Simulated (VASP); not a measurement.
# C in VASP: single point with PBEsol+D3(BJ)

Aim: the single point of C with PBEsol+D3(BJ).

Everything below comes from runs of VASP 6.6.1. Logs are shortened: lines on timing, memory, paths and dates and some standing lists are left out, and cuts for length are marked.

## Step 1: The cell of the first run

The cell holds a sheet with vacuum, 2 atoms: a = 2.458 Å, b = 2.458 Å, c = 23.800 Å, α = 90.00°, β = 90.00°, γ = 120.00°.

## Step 2: Single point, PBEsol+D3(BJ)

INCAR reads:

```
SYSTEM = C
  PREC = Accurate
  ENCUT = 520
  EDIFF = 1E-6
  ISMEAR = 0
  SIGMA = 0.03
  LREAL = .FALSE.
  LASPH = .TRUE.
  NELM = 120
  ALGO = Normal
  ISIF = 2
  LWAVE = .FALSE.
  LCHARG = .FALSE.
  LDIPOL = .TRUE.
  IDIPOL = 3
  DIPOL = 0.5 0.5 0.294
  GGA = PS
  IVDW = 12
  NBANDS = 11
  GGA_COMPAT = .FALSE.
  NELMDL = -8
```

KPOINTS reads:

```
regular mesh
0
G
  18 18 1
  0 0 0
```

POSCAR reads:

```
C
1.0
    2.4583702905      0.0000000000      0.0000000000
   -1.2291851453      2.1290111235      0.0000000000
    0.0000000000      0.0000000000     23.8000000000
C
2
Direct
    0.3333333333      0.6666666667      0.2941176471
    0.6666666667      0.3333333333      0.2941176471
```

Potentials or basis: VASP PAW PBE potentials, release 64 (C).

Launch:

```bash
cat potpaw_PBE.64/C/POTCAR > POTCAR
mpirun -np 1 vasp_std > vasp.out
```

OUTCAR:

```text
SYSTEM = C
   PREC = Accurate
   ENCUT = 520
   EDIFF = 1E-6
   ISMEAR = 0
   LREAL = .FALSE.
   LASPH = .TRUE.
   NELM = 120
   ISIF = 2
   GGA = PS
   IVDW = 12
   NELMDL = -8
 IVDW          = 12

 ion  position               nearest neighbor table
   1  0.333  0.667  0.294-   2 1.42   2 1.42   2 1.42
   2  0.667  0.333  0.294-   1 1.42   1 1.42   1 1.42

  LATTYP: Found a hexagonal cell.
 ALAT       =     2.4583702905
 C/A-ratio  =     9.6812103905

  Lattice vectors:

 A1 = (   2.4583702905,   0.0000000000,   0.0000000000)
 A2 = (  -1.2291851453,   2.1290111235,   0.0000000000)
 A3 = (   0.0000000000,   0.0000000000,  23.8000000000)

Analysis of symmetry for initial positions (statically):
=====================================================================
 Subroutine PRICEL returns:
 Original cell was already a primitive cell.

 Routine SETGRP: Setting up the symmetry group for a
 hexagonal supercell.

 Subroutine GETGRP returns: Found 24 space group operations
 (whereof 12 operations were pure point group operations)
 out of a pool of 24 trial point group operations.

The static configuration has the point symmetry C_6v.
 The point group associated with its full space group is D_6h.

Analysis of symmetry for dynamics (positions and initial velocities):
=====================================================================
 Subroutine PRICEL returns:
 Original cell was already a primitive cell.

 Routine SETGRP: Setting up the symmetry group for a
 hexagonal supercell.

 Subroutine GETGRP returns: Found 24 space group operations
 (whereof 12 operations were pure point group operations)
 out of a pool of 24 trial point group operations.

The dynamic configuration has the point symmetry C_6v.
 The point group associated with its full space group is D_6h.

 Subroutine INISYM returns: Found 24 space group operations
 (whereof 12 operations are pure point group operations),
 and found     1 'primitive' translations

----------------------------------------------------------------------------------------

                                     Primitive cell

  volume of cell :     124.5668

  direct lattice vectors                    reciprocal lattice vectors
     2.458370290  0.000000000  0.000000000     0.406773546  0.234850816  0.000000000
    -1.229185145  2.129011124  0.000000000     0.000000000  0.469701632  0.000000000
[... 99 lines left out ...]
   EFERMI =   0.00;   METHOD = LEGACY
   ISMEAR =     0;   SIGMA  =   0.03  broadening in eV -4-tet -1-fermi 0-gaus
   EFERMI_NEDOS =   21; number of points for ismear=-14 and -15
   IALGO  =     38    algorithm
   IMIX   =      4    mixing-type and parameters
     AMIX     =   0.40;   BMIX     =  1.00
     AMIX_MAG =   1.60;   BMIX_MAG =  1.00
  volume/ion in A,a.u.               =      62.28       420.31
  Fermi-wavevector in a.u.,A,eV,Ry     =   0.655598  1.238900  5.847898  0.429808
  Thomas-Fermi vector in A             =   1.726524
   LORBIT       =      0    0 simple, 1 ext, 2 COOP (PROOUT), +10 PAW based schemes
   GGA     = PS    functional components
   LHFCALC =     F    Hartree Fock is set to
   AEXX    =    0.0000 exact exchange contribution
   IVDW    =    12    specifies the selected vdW correction
   LEPSILON=     F    determine dielectric tensor
   LRPA    =     F    only Hartree local field effects (RPA)
 non-spin polarized calculation
 Gauss-broadening in eV      SIGMA  =   0.03
  energy-cutoff  :      520.00
  volume of cell :      124.57
 maximum number of plane-waves:      3406
   NGX =  9   NGY =  9   NGZ = 89

 dipolmoment           0.000000      0.000000     -0.000000 electrons x Angstroem

 number of electron       7.9999997 magnetization

 dipolmoment           0.000000      0.000000      0.000002 electrons x Angstroem

 Free energy of the ion-electron system (eV)
  ---------------------------------------------------
  ext. energy  EPLUGINS =         0.00000000
  ---------------------------------------------------
  free energy    TOTEN  =       -19.28205848 eV

  energy without entropy =      -19.28184952  energy(sigma->0) =      -19.28195400

 E-fermi :  -3.0332     XC(G=0):  -1.8289

 val. band max:       -3.0331898598   @ k =   0.3333   0.3333   0.0000
 cond. band min:      -3.0331898544   @ k =   0.3333   0.3333   0.0000
 fundamental gap:      0.0000000054
 Fermi energy:        -3.0331898571

 k-point     1 :       0.0000    0.0000    0.0000
  band No.  band energies     occupation
      1     -22.5919      2.00000
      2     -10.7446      2.00000
      3      -6.0359      2.00000
      4      -6.0359      2.00000
      5       0.3420      0.00000
      6       1.1173      0.00000
      7       1.3454      0.00000
      8       1.9501      0.00000
      9       2.2832      0.00000
     10       3.4049      0.00000
     11       3.8363      0.00000
[... 309 lines left out ...]
 k-point    24 :       0.3889    0.1111    0.0000
  band No.  band energies     occupation
      1     -17.8668      2.00000
      2     -15.2595      2.00000
      3     -10.2913      2.00000
      4      -5.5926      2.00000
      5      -0.9011      0.00000
      6       5.6755      0.00000
      7       6.9510      0.00000
      8       7.7545      0.00000
      9       8.1950      0.00000
     10       8.6789      0.00000
     11       9.0736      0.00000

 [... further k-points ...]

------------------------ aborting loop because EDIFF is reached ----------------------------------------

 vacuum level on the upper side and lower side of the slab       (xc-potential included)        -0.010        -0.010

 Edisp (eV)   -0.09822

 E8    (eV) :    -0.0506

  FORCE on cell =-STRESS in cart. coord.  units (eV):
  Direction    XX          YY          ZZ          XY          YZ          ZX
  --------------------------------------------------------------------------------------
  -------------------------------------------------------------------------------------
  Total       0.12286     0.12286    -0.01065    -0.00000     0.00000     0.00000
  in kB       1.58017     1.58017    -0.13698    -0.00000     0.00000     0.00000
  external pressure =        1.01 kB  Pullay stress =        0.00 kB

 VOLUME and BASIS-vectors are now :
 -----------------------------------------------------------------------------
  energy-cutoff  :      520.00
  volume of cell :      124.57
      direct lattice vectors                 reciprocal lattice vectors
     2.458370290  0.000000000  0.000000000     0.406773546  0.234850816  0.000000000
    -1.229185145  2.129011124  0.000000000     0.000000000  0.469701632  0.000000000
     0.000000000  0.000000000 23.800000000     0.000000000  0.000000000  0.042016807

 POSITION                                       TOTAL-FORCE (eV/Angst)
 -----------------------------------------------------------------------------------
     -0.00000      1.41934      7.00000         0.000000      0.000000     -0.000000
      1.22919      0.70967      7.00000         0.000000      0.000000      0.000000
 -----------------------------------------------------------------------------------
    total drift:                                0.000000      0.000000      0.000019

  FREE ENERGIE OF THE ION-ELECTRON SYSTEM (eV)
  ---------------------------------------------------
  free  energy   TOTEN  =       -19.3802775640 eV

  energy  without entropy=      -19.3800686049  energy(sigma->0) =      -19.38017308

 vacuum level on the upper side and lower side of the slab         1.261         1.261
```

OSZICAR:

```text
N       E                     dE             d eps       ncg     rms          rms(c)
DAV:   1     0.554085558377E+02    0.55409E+02   -0.32649E+03   846   0.517E+02
[... 14 lines left out ...]
DAV:  16    -0.192812884617E+02   -0.31290E-03   -0.23854E-05  1067   0.238E-02    0.804E-03
DAV:  17    -0.192818741474E+02   -0.58569E-03   -0.73696E-05   936   0.294E-02    0.704E-03
DAV:  18    -0.192820221901E+02   -0.14804E-03   -0.10081E-05   944   0.106E-02    0.252E-03
DAV:  19    -0.192820426057E+02   -0.20416E-04   -0.11895E-06   970   0.421E-03    0.193E-03
DAV:  20    -0.192820560976E+02   -0.13492E-04   -0.21960E-07   939   0.198E-03    0.247E-04
DAV:  21    -0.192820575340E+02   -0.14363E-05   -0.58322E-09  1023   0.379E-04    0.169E-04
DAV:  22    -0.192820584788E+02   -0.94478E-06   -0.10428E-08   904   0.305E-04
   1 F= -.19380278E+02 E0= -.19380173E+02  d E =-.208959E-03
```

Run time: 70 s. Hardware: 1 thread of Intel Xeon 8481C, shared host; peak memory 0.24 GiB.

Results:

- Free energy: -19.3803 eV
- Band gap on the k mesh: zero (filled and empty bands touch)
- Dispersion energy per atom: -0.049 eV

Levels at points of the mesh, in eV from the Fermi level:
```
           k point  band 1  band 2  band 3  band 4  band 5  band 6  band 7  band 8  band 9
(0.00, 0.00, 0.00)  -19.56   -7.71   -3.00   -3.00    3.38    4.15    4.38    4.98    5.32
(0.50, 0.00, 0.00)  -14.24  -13.30   -6.43   -2.38    1.66    7.43   11.26   11.40   12.11
```

Caveat: the PAW data sets were made with another functional, which shifts forces and pressure a little.
